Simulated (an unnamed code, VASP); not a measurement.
## PbSe in VASP and in the unnamed code

```xyz
2
Lattice="0.0000 3.1193 3.1193 3.1193 0.0000 3.1193 3.1193 3.1193 0.0000" Properties=species:S:1:pos:R:3 pbc="T T T"
Pb    0.0000    0.0000    0.0000
Se    3.1193    3.1193    3.1193
```

Alike in both runs: task single point; functional r2SCAN; k mesh 6 × 6 × 6; no spin polarisation.

|  | VASP | unnamed code |
| --- | --- | --- |
| version | VASP 6.6.1 | unnamed code |
| potentials or method | VASP PAW PBE potentials, release 64 (Pb_d, Se) | plane waves, PAW |
| plane-wave cutoff (eV) | 550 | 500 |
| occupations | gaussian, width 0.01 eV | fixed |
| valence electrons in the cell | 20 | 30 |

```csv
,VASP,unnamed code,unnamed code less VASP
gap on the k mesh at the Fermi level (eV),0.76,0.76,-0.005
pressure (GPa),-1.4,-1.4,+0.01
```

VASP's potentials were made for PBE, not for r2SCAN. VASP's potentials hold 20 valence electrons a cell and the unnamed code's 30, so a difference there can come from the potentials and not from the codes.

Neither program's run includes spin-orbit coupling.

How long it took:

|  | VASP | unnamed code |
| --- | --- | --- |
| wall time | not given | 3.5 s |
| run on | 1 core | 2 threads |
| processor | Intel Xeon 8259CL | Intel Xeon at 2.5 GHz (Skylake/Cascade Lake) |
| launch command | `mpirun -np 1 vasp_std > vasp.out` | `dft run input.yaml --threads 2 --pin off --max-ram 3686MiB --backend cpu --events-out ev --progress --plain --runs-dir out` |

Each time is that of a single run on a shared host, so it is rough. A run may also have computed things that aren't shown. The unnamed code was a development build. These times show the scale of the cost.
